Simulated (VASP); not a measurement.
# VIO (P1) in VASP: density of states with PBE+U

Aim: the density of states of VIO with PBE+U.

Everything below comes from runs of VASP 6.6.1. Logs are shortened: lines on timing, memory, paths and dates and some standing lists are left out, and cuts for length are marked.

## Step 1: The cell of the first run

The typed cell holds 6 atoms: a = 4.110 Å, b = 3.675 Å, c = 9.155 Å, α = 89.95°, β = 90.03°, γ = 89.90°.

## Step 2: Density of states, PBE+U, collinear spin, ferromagnetic start

Input file POSCAR:

```
VIO
1.0
    4.1095330000      0.0036390000     -0.0009130000
    0.0032580000      3.6748030000      0.0016890000
   -0.0020370000      0.0042110000      9.1552320000
V O I
2 2 2
Direct
    0.2527640000      0.3015180000      0.0954100000
    0.7668150000      0.6988400000      0.8876760000
    0.2627030000      0.7687290000      0.9390970000
    0.7571960000      0.2437370000      0.0329380000
    0.2554820000      0.7549820000      0.3098790000
    0.7646050000      0.2070440000      0.6820220000
```

Input file INCAR.step1:

```
  PREC = Accurate
  ENCUT = 520
  EDIFF = 1E-6
  ISMEAR = 1
  SIGMA = 0.188
  LREAL = F
  LASPH = T
  NELM = 150
  ALGO = Normal
  ISIF = 2
  LWAVE = F
  LCHARG = T
  ISPIN = 2
  MAGMOM = 2 2 0 0 0 0
  LMAXMIX = 4
  LDAU = T
  LDAUTYPE = 2
  LDAUL = 2 -1 -1
  LDAUU = 5.48 0 0
  LDAUJ = 0 0 0
  LDAUPRINT = 1
  GGA = PE
  NBANDS = 39
```

Input file KPOINTS.step1:

```
Automatic mesh
0
Gamma
  5 5 2
  0 0.5 0
```

Input file INCAR.step2:

```
  PREC = Accurate
  ENCUT = 520
  EDIFF = 1E-6
  ISMEAR = -5
  SIGMA = 0.188
  LREAL = F
  LASPH = T
  NELM = 150
  ALGO = Normal
  ISIF = 2
  LWAVE = F
  LCHARG = F
  ISPIN = 2
  MAGMOM = 2 2 0 0 0 0
  LORBIT = 11
  LMAXMIX = 4
  LDAU = T
  LDAUTYPE = 2
  LDAUL = 2 -1 -1
  LDAUU = 5.48 0 0
  LDAUJ = 0 0 0
  LDAUPRINT = 1
  GGA = PE
  NEDOS = 1001
  ICHARG = 11
```

Input file KPOINTS.step2:

```
regular mesh
0
Gamma
  8 8 3
```

Potentials or basis: VASP PAW PBE potentials, release 64 (V_sv, O, I).

Command:

```
$ cat potpaw_PBE.64/V_sv/POTCAR potpaw_PBE.64/O/POTCAR potpaw_PBE.64/I/POTCAR > POTCAR
$ cp INCAR.step1 INCAR
$ cp KPOINTS.step1 KPOINTS
$ mpirun -np 1 vasp_std > vasp.out
$ cp INCAR.step2 INCAR
$ cp KPOINTS.step2 KPOINTS
$ mpirun -np 1 vasp_std > vasp.out
```

OUTCAR:

```text
PREC = Accurate
   ENCUT = 520
   EDIFF = 1E-6
   ISMEAR = -5
   LREAL = F
   LASPH = T
   NELM = 150
   ISIF = 2
   ISPIN = 2
   LORBIT = 11
   GGA = PE
   ICHARG = 11

 ion  position               nearest neighbor table
   1  0.253  0.302  0.095-   4 2.13   4 2.16   3 2.23   3 2.43   5 2.58   5 2.81
   2  0.767  0.699  0.888-   3 2.11   4 2.14   3 2.14   4 2.41   6 2.61   6 2.65
   3  0.263  0.769  0.939-   2 2.11   2 2.14   1 2.23   1 2.43
   4  0.757  0.244  0.033-   1 2.13   2 2.14   1 2.16   2 2.41
   5  0.255  0.755  0.310-   1 2.58   1 2.81
   6  0.765  0.207  0.682-   2 2.61   2 2.65

  LATTYP: Found a triclinic cell.
 ALAT       =     3.6748048324
 B/A-ratio  =     2.6854081400
 C/A-ratio  =     1.1183001275
 COS(alpha) =     0.0002477023
 COS(beta)  =     0.0017719765
 COS(gamma) =     0.3732358110

  Lattice vectors:

 A1 = (   0.0032580000,   3.6748030000,   0.0016890000)
 A2 = (   0.0012210000,   3.6790140000,   9.1569210000)
 A3 = (   4.1095330000,   0.0036390000,  -0.0009130000)

Analysis of symmetry for initial positions (statically):
=====================================================================
 Subroutine PRICEL returns:
 Original cell was already a primitive cell.

 Routine SETGRP: Setting up the symmetry group for a
 triclinic supercell.

 Subroutine GETGRP returns: Found  1 space group operations
 (whereof  1 operations were pure point group operations)
 out of a pool of  2 trial point group operations.

The static configuration has the point symmetry C_1 .

Analysis of symmetry for dynamics (positions and initial velocities):
=====================================================================
 Subroutine PRICEL returns:
 Original cell was already a primitive cell.

 Routine SETGRP: Setting up the symmetry group for a
 triclinic supercell.

 Subroutine GETGRP returns: Found  1 space group operations
 (whereof  1 operations were pure point group operations)
 out of a pool of  2 trial point group operations.

[... 223 lines left out ...]
  o =  0.0828  v = -0.1043 -0.0071  0.0312  0.9940 -0.0074  0.0000  0.0000  0.0000  0.0000  0.0000      0.0000  0.0000  0.0000  0.0000  0.0000  0.0000  0.0000  0.0000  0.0000  0.0000
  o =  0.1293  v =  0.0000  0.0000  0.0000  0.0000  0.0000 -0.0082  0.5878  0.3887 -0.0159 -0.7093      0.0000  0.0000  0.0000  0.0000  0.0000  0.0000  0.0000  0.0000  0.0000  0.0000
  o =  0.1646  v =  0.0000  0.0000  0.0000  0.0000  0.0000  0.0017  0.8084 -0.2477  0.0152  0.5338      0.0000  0.0000  0.0000  0.0000  0.0000  0.0000  0.0000  0.0000  0.0000  0.0000
  o =  0.1779  v =  0.0138 -0.4524 -0.2375  0.0121  0.8594  0.0000  0.0000  0.0000  0.0000  0.0000      0.0000  0.0000  0.0000  0.0000  0.0000  0.0000  0.0000  0.0000  0.0000  0.0000
  o =  0.2355  v =  0.0109 -0.8916  0.1188 -0.0122 -0.4366  0.0000  0.0000  0.0000  0.0000  0.0000      0.0000  0.0000  0.0000  0.0000  0.0000  0.0000  0.0000  0.0000  0.0000  0.0000
  o =  0.9244  v =  0.0234  0.0018 -0.9632  0.0307 -0.2660  0.0000  0.0000  0.0000  0.0000  0.0000      0.0000  0.0000  0.0000  0.0000  0.0000  0.0000  0.0000  0.0000  0.0000  0.0000
  o =  0.9299  v = -0.9941 -0.0153 -0.0279 -0.1035  0.0017  0.0000  0.0000  0.0000  0.0000  0.0000      0.0000  0.0000  0.0000  0.0000  0.0000  0.0000  0.0000  0.0000  0.0000  0.0000

 number of electron      51.9999996 magnetization       3.9999911

 Free energy of the ion-electron system (eV)
  ---------------------------------------------------
  ext. energy  EPLUGINS =         0.00000000
  ---------------------------------------------------
  free energy    TOTEN  =       -32.44490993 eV

  energy without entropy =      -32.44490993  energy(sigma->0) =      -32.44490993

 E-fermi :   3.6607     XC(G=0):  -9.0693

 val. band max:        3.6566729414   @ k =  -0.0000   0.5000   0.3333
 cond. band min:       5.1084256300   @ k =   0.3750   0.5000   0.3333
 fundamental gap:      1.4517526885
 Fermi energy:         3.6607110566

 spin component 1

 k-point     1 :       0.0000    0.0000    0.0000
  band No.  band energies     occupation
      1     -62.3809      1.00000
      2     -62.0757      1.00000
      3     -36.2812      1.00000
      4     -36.2376      1.00000
      5     -35.9911      1.00000
      6     -35.9558      1.00000
[... 1721 lines left out ...]
     32       8.1401      0.00000
     33       8.3294      0.00000

 [... further k-points ...]
[... 5 lines left out ...]
  --------------------------------------------------------------------------------------
  -------------------------------------------------------------------------------------
  Total       -7.4416285      1.0228004      3.2223972     -0.1648392      0.5938476      0.4340110
  in kB      -86.2349136     11.8523928     37.3417115     -1.9101863      6.8816113      5.0293964
  external PRESSURE =     -12.3469364 kB  Pullay stress =       0.0000000 kB

 VOLUME and BASIS-vectors are now :
 -----------------------------------------------------------------------------
  energy-cutoff  :      520.00
  volume of cell :      138.26
      direct lattice vectors                 reciprocal lattice vectors
     4.109533000  0.003639000 -0.000913000     0.243336855 -0.000215762  0.000054241
     0.003258000  3.674803000  0.001689000    -0.000240994  0.272123702 -0.000125218
    -0.002037000  0.004211000  9.155232000     0.000024311 -0.000050224  0.109227190

 POSITION                                       TOTAL-FORCE (eV/Angst)
 -----------------------------------------------------------------------------------
      1.03953      1.10934      0.87378         0.180305     -1.589340     -2.579894
      3.15172      2.57463      8.12736        -0.182347      1.195176      2.251050
      1.08018      2.82984      8.59871        -0.120881     -0.937909      0.820894
      3.11245      0.89858      0.30128         0.126658      0.664467      0.148560
      1.05174      2.77664      2.83806        -0.000491      0.756163      0.987176
      3.14145      0.76650      6.24372        -0.003244     -0.088557     -1.627786
 -----------------------------------------------------------------------------------
    total drift:                                0.000259      0.000101     -0.001917

  FREE ENERGIE OF THE ION-ELECTRON SYSTEM (eV)
  ---------------------------------------------------
  free  energy   TOTEN  =       -32.4449099268 eV

  energy  without entropy=      -32.4449099268  energy(sigma->0) =      -32.44490993

 total charge

# of ion       s       p       d       tot
------------------------------------------
    1        2.206   6.151   2.713  11.070
    2        2.214   6.171   2.740  11.124
    3        1.556   3.413   0.000   4.968
    4        1.554   3.426   0.000   4.980
    5        1.511   2.846   0.021   4.378
    6        1.509   2.867   0.022   4.399
--------------------------------------------------
tot         10.549  24.873   5.497  40.919

 magnetization (x)

# of ion       s       p       d       tot
------------------------------------------
    1        0.021   0.015   1.955   1.991
    2        0.021   0.017   1.936   1.973
    3       -0.001  -0.040   0.000  -0.041
    4       -0.001  -0.035   0.000  -0.037
    5       -0.001  -0.047   0.003  -0.045
    6       -0.002  -0.042   0.003  -0.041
--------------------------------------------------
tot          0.036  -0.133   3.897   3.801
```

OUTCAR.step1:

```text
PREC = Accurate
   ENCUT = 520
   EDIFF = 1E-6
   ISMEAR = 1
   LREAL = F
[... 2302 lines left out ...]
      1.08018      2.82984      8.59871        -0.120939     -0.936885      0.821589
      3.11245      0.89858      0.30128         0.126691      0.663834      0.147297
      1.05174      2.77664      2.83806        -0.000504      0.755321      0.989633
      3.14145      0.76650      6.24372        -0.003263     -0.088627     -1.630657
 -----------------------------------------------------------------------------------
    total drift:                                0.000324      0.000304     -0.002068

  FREE ENERGIE OF THE ION-ELECTRON SYSTEM (eV)
  ---------------------------------------------------
  free  energy   TOTEN  =       -32.4470957098 eV

  energy  without entropy=      -32.4473547590  energy(sigma->0) =      -32.44718206
```

OSZICAR.step1:

```text
N       E                     dE             d eps       ncg     rms          rms(c)
DAV:   1     0.558782933944E+03    0.55878E+03   -0.27347E+04  4512   0.124E+03
DAV:   2     0.873680020692E+01   -0.55005E+03   -0.52395E+03  4589   0.360E+02
DAV:   3    -0.364092443293E+02   -0.45146E+02   -0.44425E+02  4871   0.105E+02
[... 34 lines left out ...]
DAV:  38    -0.324470766795E+02   -0.44580E-04   -0.86785E-04  5381   0.134E-01    0.150E-02
DAV:  39    -0.324470863243E+02   -0.96448E-05   -0.27690E-05  4300   0.298E-02    0.125E-02
DAV:  40    -0.324470932952E+02   -0.69709E-05   -0.52754E-06  3549   0.146E-02    0.816E-03
DAV:  41    -0.324470934631E+02   -0.16785E-06   -0.85724E-05  4814   0.416E-02    0.879E-03
DAV:  42    -0.324470954265E+02   -0.19634E-05   -0.98939E-06  3579   0.163E-02    0.721E-03
DAV:  43    -0.324470957098E+02   -0.28323E-06   -0.59762E-06  3101   0.121E-02
   1 F= -.32447096E+02 E0= -.32447182E+02  d E =0.259049E-03  mag=     4.0000
```

Wall time 16 min (1 thread of Intel Xeon Platinum 8259CL at 2.50GHz (Skylake/Cascade Lake), shared host); peak memory 0.75 GiB.

Results:

| Item | Value |
| --- | --- |
| Net moment | 4.00 μB per cell |
| Site moments | V +1.99, +1.97; O -0.04; I -0.04 μB |
| Valence electrons inside the program's atomic spheres | V 11.07, 11.12; O 4.97, 4.98; I 4.38, 4.40 |

Levels at points of the mesh, in eV from the valence-band top:
Spin up:
```
           k point  band 24  band 25  band 26  band 27  band 28  band 29  band 30  band 31  band 32  band 33
(0.00, 0.00, 0.00)    -1.30    -1.26    -1.00    -0.81    -0.60     2.34     2.40     2.51     2.83     3.12
(0.50, 0.00, 0.00)    -1.64    -1.46    -1.39    -0.84    -0.73     1.94     2.36     2.69     3.12     3.24
(0.00, 0.50, 0.00)    -1.84    -1.62    -1.40    -0.27     0.00     1.86     1.90     2.22     2.65     2.75
(0.50, 0.50, 0.00)    -2.07    -1.65    -1.61    -1.49    -1.30     1.47     1.88     2.62     2.97     3.16
```
Spin down:
```
           k point  band 22  band 23  band 24  band 25  band 26  band 27
(0.00, 0.00, 0.00)    -1.05    -0.99    -0.59     3.01     3.29     3.49
(0.50, 0.00, 0.00)    -1.63    -0.83    -0.80     3.05     3.08     3.29
(0.00, 0.50, 0.00)    -1.76    -0.58    -0.42     2.85     3.03     3.51
(0.50, 0.50, 0.00)    -1.95    -1.65    -1.63     2.54     2.91     3.80
```

Eigenvalues of the final occupation matrices:
```
    site  spin  trace               eigenvalues
site 1 d     1   2.35  0.09 0.18 0.22 0.93 0.93
site 1 d     2   0.39  0.03 0.03 0.06 0.13 0.14
site 2 d     1   2.35  0.08 0.18 0.24 0.92 0.93
site 2 d     2   0.41  0.03 0.03 0.05 0.13 0.16
```

Caveat: spin-orbit coupling is left out, which moves the levels of the heavy elements.
